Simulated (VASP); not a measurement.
# MnSn2 (I4/mcm) in VASP: a series of runs

MnSn2 is run at these levels: PBEsol; tasks: single point.

All numbers are computed with VASP 6.6.1; they aren't measurements. Logs are shortened: lines on timing, memory, paths and dates and some standing lists are left out, and cuts for length are marked.

## 1. The cell of the first run

Symmetry: I4/mcm, No. 140, tetragonal system. The conventional cell has a = 6.476 Å, b = 6.476 Å, c = 5.155 Å, α = 90.00°, β = 90.00°, γ = 90.00°. Within 3.4 Å of Mn (site symmetry 422) lie 2 Mn at 2.58 Å and 8 Sn at 2.75 Å. Within 3.6 Å of Sn (site symmetry m2m) lie 4 Mn at 2.75 Å and 11 Sn at 2.96 to 3.43 Å.

## 2. Single point, PBEsol

Input file INCAR:

```
PREC = Accurate
ENCUT = 520
EDIFF = 1E-7
ISMEAR = 0
SIGMA = 0.1
LREAL = F
LASPH = T
NELM = 100
ALGO = Fast
ISIF = 2
LWAVE = F
LCHARG = T
GGA = PS
LELF = T
LVHAR = T
NBANDS = 50
```

Input file KPOINTS:

```
regular mesh
0
Gamma
  8 8 8
```

Input file POSCAR:

```
MnSn2
1.0
   -3.2379691732      3.2379691732      2.5776557953
    3.2379691732     -3.2379691732      2.5776557953
    3.2379691732      3.2379691732     -2.5776557953
Mn Sn
2 4
Direct
    0.7500000000      0.7500000000      0.0000000000
    0.2500000000      0.2500000000      0.0000000000
    0.1617389603      0.6617389603      0.8234779207
    0.6617389603      0.8382610397      0.5000000000
    0.8382610397      0.3382610397      0.1765220793
    0.3382610397      0.1617389603      0.5000000000
```

Potentials or basis: VASP PAW PBE potentials, release 64 (Mn_pv, Sn_d).

Run with:

```console
> cat potpaw_PBE.64/Mn_pv/POTCAR potpaw_PBE.64/Sn_d/POTCAR > POTCAR
> mpirun -np 1 vasp_std > vasp.out
```

OUTCAR:

```text
PREC = Accurate
   ENCUT = 520
   EDIFF = 1E-7
   ISMEAR = 0
   LREAL = F
   LASPH = T
   NELM = 100
   ISIF = 2
   GGA = PS

 ion  position               nearest neighbor table
   1  0.750  0.750  0.000-   2 2.58   2 2.58   5 2.75   3 2.75   3 2.75   5 2.75   4 2.75   6 2.75
                             4 2.75   6 2.75
   2  0.250  0.250  0.000-   1 2.58   1 2.58   5 2.75   3 2.75   3 2.75   5 2.75   6 2.75   4 2.75
                             4 2.75   6 2.75
   3  0.162  0.662  0.823-   1 2.75   2 2.75   1 2.75   2 2.75   5 2.96   5 3.04   5 3.04   4 3.32
                             6 3.32   6 3.32   4 3.32   4 3.43   6 3.43   6 3.43   4 3.43
   4  0.662  0.838  0.500-   2 2.75   1 2.75   1 2.75   2 2.75   6 2.96   6 3.04   6 3.04   3 3.32
                             5 3.32   3 3.32   5 3.32   3 3.43   5 3.43   5 3.43   3 3.43
   5  0.838  0.338  0.177-   1 2.75   2 2.75   1 2.75   2 2.75   3 2.96   3 3.04   3 3.04   6 3.32
                             4 3.32   6 3.32   4 3.32   6 3.43   4 3.43   6 3.43   4 3.43
   6  0.338  0.162  0.500-   1 2.75   2 2.75   2 2.75   1 2.75   4 2.96   4 3.04   4 3.04   3 3.32
                             5 3.32   3 3.32   5 3.32   3 3.43   5 3.43   3 3.43   5 3.43

  LATTYP: Found a body centered tetragonal cell.
 ALAT       =     6.4759383464
 C/A-ratio  =     0.7960717528

  Lattice vectors:

 A1 = (  -3.2379691732,   3.2379691732,   2.5776557953)
 A2 = (   3.2379691732,  -3.2379691732,   2.5776557953)
 A3 = (   3.2379691732,   3.2379691732,  -2.5776557953)

Analysis of symmetry for initial positions (statically):
=====================================================================
 Subroutine PRICEL returns:
 Original cell was already a primitive cell.

 Routine SETGRP: Setting up the symmetry group for a
 body centered tetragonal supercell.

 Subroutine GETGRP returns: Found 16 space group operations
 (whereof  8 operations were pure point group operations)
 out of a pool of 16 trial point group operations.

The static configuration has the point symmetry C_4h.
 The point group associated with its full space group is D_4h.

Analysis of symmetry for dynamics (positions and initial velocities):
=====================================================================
 Subroutine PRICEL returns:
 Original cell was already a primitive cell.

 Routine SETGRP: Setting up the symmetry group for a
 body centered tetragonal supercell.

 Subroutine GETGRP returns: Found 16 space group operations
 (whereof  8 operations were pure point group operations)
 out of a pool of 16 trial point group operations.

The dynamic configuration has the point symmetry C_4h.
 The point group associated with its full space group is D_4h.

[... 113 lines left out ...]
   ISYM   =      2    0-nonsym 1-usesym 2-fastsym
   POTIM  = 0.5000    time-step for ionic-motion
   TEBEG  =    0.0;   TEEND  =   0.0 temperature during run
   PSTRESS=    0.0 pullay stress
   NELECT =      82.0000    total number of electrons
   NUPDOWN=      -1.0000    fix difference up-down
   EMIN   =  10.00;   EMAX   =-10.00  energy-range for DOS
   EFERMI =   0.00;   METHOD = LEGACY
   ISMEAR =     0;   SIGMA  =   0.10  broadening in eV -4-tet -1-fermi 0-gaus
   EFERMI_NEDOS =   21; number of points for ismear=-14 and -15
   IALGO  =     68    algorithm
   IMIX   =      4    mixing-type and parameters
     AMIX     =   0.40;   BMIX     =  1.00
     AMIX_MAG =   1.60;   BMIX_MAG =  1.00
  volume/ion in A,a.u.               =      18.02       121.58
  Fermi-wavevector in a.u.,A,eV,Ry     =   1.493033  2.821423 30.329384  2.229147
  Thomas-Fermi vector in A             =   2.605485
   LORBIT       =      0    0 simple, 1 ext, 2 COOP (PROOUT), +10 PAW based schemes
   GGA     = PS    functional components
   LHFCALC =     F    Hartree Fock is set to
   AEXX    =    0.0000 exact exchange contribution
   IVDW    =     0    specifies the selected vdW correction
   LEPSILON=     F    determine dielectric tensor
   LRPA    =     F    only Hartree local field effects (RPA)
 non-spin polarized calculation
 RMM-DIIS sequential band-by-band and
 Gauss-broadening in eV      SIGMA  =   0.10
  energy-cutoff  :      520.00
  volume of cell :      108.10
 maximum number of plane-waves:      2930
   NGX = 19   NGY = 19   NGZ = 19

 number of electron      81.9999972 magnetization

 Free energy of the ion-electron system (eV)
  ---------------------------------------------------
  ext. energy  EPLUGINS =         0.00000000
  ---------------------------------------------------
  free energy    TOTEN  =       -36.10305399 eV

  energy without entropy =      -36.07078882  energy(sigma->0) =      -36.08692140

 E-fermi :  10.6700     XC(G=0): -12.1475

 val. band max:       10.6649139917   @ k =  -0.3750  -0.3750   0.2500
 cond. band min:      10.6783612323   @ k =  -0.2500   0.5000   0.2500
 fundamental gap:      0.0134472406
 Fermi energy:        10.6700201963

 k-point     1 :       0.0000    0.0000    0.0000
  band No.  band energies     occupation
      1     -37.2732      2.00000
      2     -36.9937      2.00000
      3     -36.8242      2.00000
      4     -36.8242      2.00000
      5     -36.7933      2.00000
      6     -36.7933      2.00000
[... 1261 lines left out ...]
     49      14.9963      0.00000
     50      15.0090      0.00000

 [... further k-points ...]

------------------------ aborting loop because EDIFF is reached ----------------------------------------

  FORCE on cell =-STRESS in cart. coord.  units (eV):
  Direction    XX          YY          ZZ          XY          YZ          ZX
  --------------------------------------------------------------------------------------
  -------------------------------------------------------------------------------------
  Total       -0.0058781     -0.0058781      0.0192640      0.0000000      0.0000000      0.0000000
  in kB       -0.0871192     -0.0871192      0.2855131      0.0000000      0.0000000      0.0000000
  external PRESSURE =       0.0370916 kB  Pullay stress =       0.0000000 kB

 VOLUME and BASIS-vectors are now :
 -----------------------------------------------------------------------------
  energy-cutoff  :      520.00
  volume of cell :      108.10
      direct lattice vectors                 reciprocal lattice vectors
    -3.237969173  3.237969173  2.577655795     0.000000000  0.154417776  0.193974696
     3.237969173 -3.237969173  2.577655795     0.154417776  0.000000000  0.193974696
     3.237969173  3.237969173 -2.577655795     0.154417776  0.154417776  0.000000000

 POSITION                                       TOTAL-FORCE (eV/Angst)
 -----------------------------------------------------------------------------------
      0.00000      0.00000      3.86648         0.000000     -0.000000     -0.000000
      0.00000      0.00000      1.28883         0.000000     -0.000000     -0.000000
      4.28538      1.04741     -0.00000         0.002580      0.002580     -0.000000
      2.19056      1.04741      2.57766        -0.002580      0.002580      0.000000
     -1.04741      2.19056      2.57766        -0.002580     -0.002580      0.000000
      1.04741      2.19056      0.00000         0.002580     -0.002580      0.000000
 -----------------------------------------------------------------------------------
    total drift:                               -0.000000     -0.000000      0.000000

  FREE ENERGIE OF THE ION-ELECTRON SYSTEM (eV)
  ---------------------------------------------------
  free  energy   TOTEN  =       -36.1030539865 eV

  energy  without entropy=      -36.0707888228  energy(sigma->0) =      -36.08692140
```

Wall time 14 min (1 thread of AMD EPYC 7R43 (Zen 3), shared host); peak memory 0.36 GiB.

What came out:

```
Free energy            : -36.1031 eV
Pressure               : 0.0 GPa
Largest force          : 0.004 eV/Å
Band gap on the k mesh : zero (bands 41 and 42 overlap by 0.66 eV)
```

Forces in eV/Å, atoms in the order of the input:
```
Mn   0.000  0.000  0.000
Mn   0.000  0.000  0.000
Sn   0.003  0.003  0.000
Sn  -0.003  0.003  0.000
Sn  -0.003 -0.003  0.000
Sn   0.003 -0.003  0.000
```

Caveat: the PAW data sets were made with another functional, which shifts forces and pressure a little; spin-orbit coupling is left out, which moves the levels of the heavy elements; the run has no spin polarisation.

## 3. Single point, PBEsol, collinear spin

This run uses another cell than the first one, of 19.97 Å³/atom.

Input file INCAR:

```
PREC = Accurate
ENCUT = 500
EDIFF = 1E-6
ISMEAR = 0
SIGMA = 0.1
LREAL = False
LASPH = True
NELM = 200
ALGO = Normal
ISIF = 2
LWAVE = False
LCHARG = False
ISPIN = 2
MAGMOM = 2.95 2.95 -0.08 -0.08 -0.08 -0.08
LORBIT = 11
NUPDOWN = 5.0
LMAXMIX = 4
GGA = PS
NBANDS = 54
GGA_COMPAT = False
KPAR = 4
```

KPOINTS is that of step 2.

Input file POSCAR:

```
MnSn2
1.0
   -3.3230000000      3.3230000000      2.7125000000
    3.3230000000     -3.3230000000      2.7125000000
    3.3230000000      3.3230000000     -2.7125000000
Mn Sn
2 4
Direct
    0.7500000000      0.7500000000      0.0000000000
    0.2500000000      0.2500000000      0.0000000000
    0.1590000000      0.6590000000      0.8180000000
    0.6590000000      0.8410000000      0.5000000000
    0.8410000000      0.3410000000      0.1820000000
    0.3410000000      0.1590000000      0.5000000000
```

Potentials or basis: VASP PAW PBE potentials, release 64 (Mn_pv, Sn_d).

Run with:

```console
> cat potpaw_PBE.64/Mn_pv/POTCAR potpaw_PBE.64/Sn_d/POTCAR > POTCAR
> mpirun -np 4 vasp_std > vasp.out
```

It took 100 s on 4 MPI ranks of Intel Xeon 6975P-C (Granite Rapids), shared host; peak memory 0.62 GiB.

Results (log left out):

| Quantity | Value |
| --- | --- |
| Free energy | -36.4274 eV |
| Pressure | -3.8 GPa |
| Largest force | 0.484 eV/Å |
| Net moment | 5.00 μB per cell |
| Site moments | Mn +2.68; Sn -0.10 μB |
| Valence electrons inside the program's atomic spheres | Mn 11.63; Sn 12.29 |

Forces in eV/Å, atoms in the order of the input:
```
Mn   0.000  0.000  0.000
Mn   0.000  0.000  0.000
Sn   0.342  0.342  0.000
Sn  -0.342  0.342  0.000
Sn  -0.342 -0.342  0.000
Sn   0.342 -0.342  0.000
```

Stress tensor (GPa, compression positive):
```
-3.61  0.00  0.00
 0.00 -3.61  0.00
 0.00  0.00 -4.05
```

Caveat: the cell stands under tension; the PAW data sets were made with another functional, which shifts forces and pressure a little; spin-orbit coupling is left out, which moves the levels of the heavy elements; the total moment is fixed, so each spin has its own Fermi level and the state may be an excited one.
